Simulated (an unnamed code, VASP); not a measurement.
Ga: VASP beside the unnamed code

```
CELL_PARAMETERS angstrom
1.36287 -4.01959 0.00000
1.40313 4.03341 0.00000
-0.11745 -0.00059 3.32993
ATOMIC_POSITIONS crystal
Ga 0.13100 0.86900 0.75000
Ga 0.86900 0.13100 0.25000
```

Alike in both runs: functional PBEsol; k mesh 9 × 8 × 7; occupations fermi-dirac, width 0.05 eV; no spin polarisation.

|  | VASP | unnamed code |
| --- | --- | --- |
| version | VASP 6.6.1 | unnamed code |
| potentials or method | VASP PAW PBE potentials, release 64 (Ga_d) | unnamed-code PAW |
| plane-wave cutoff (eV) | 520 | 420 |
| valence electrons in the cell | 26 | 26 |
| task | single point | band structure |

The unnamed code gave:

| Item | Value |
| --- | --- |
| gap on the k mesh at the Fermi level (eV) | none |
| pressure (GPa) | -1.7 |
| traceless stress, the component that is largest in VASP (GPa) | 1.30 |
| rms of the force components (eV/Å) | 0.136 |

**Question.** Which values does VASP return?

**Answer.** gap on the k mesh at the Fermi level (eV): none; pressure (GPa): -1.6; traceless stress, the component that is largest in VASP (GPa): 1.31; rms of the force components (eV/Å): 0.137.

VASP's potentials were made for PBE, not for PBEsol. Atom by atom the forces differ by 0.001 eV/Å (rms over components). A gap of «none» marks a metal or a gap that the smearing closes. With one functional, cell and mesh, what is left measures potentials, basis and numerics.

Time and hardware:

- unnamed code: 5.6 s of wall time on 2 threads of an AMD EPYC 7R13 (Zen 3), started by `dft run input.yaml --threads 2 --pin off --max-ram 5632MiB --backend cpu --events-out ev --progress --plain --runs-dir out`.

Each run was timed once on a shared host, so it is rough. A run may also have computed things that aren't shown. The unnamed code was a development build. These times show the scale of the cost.
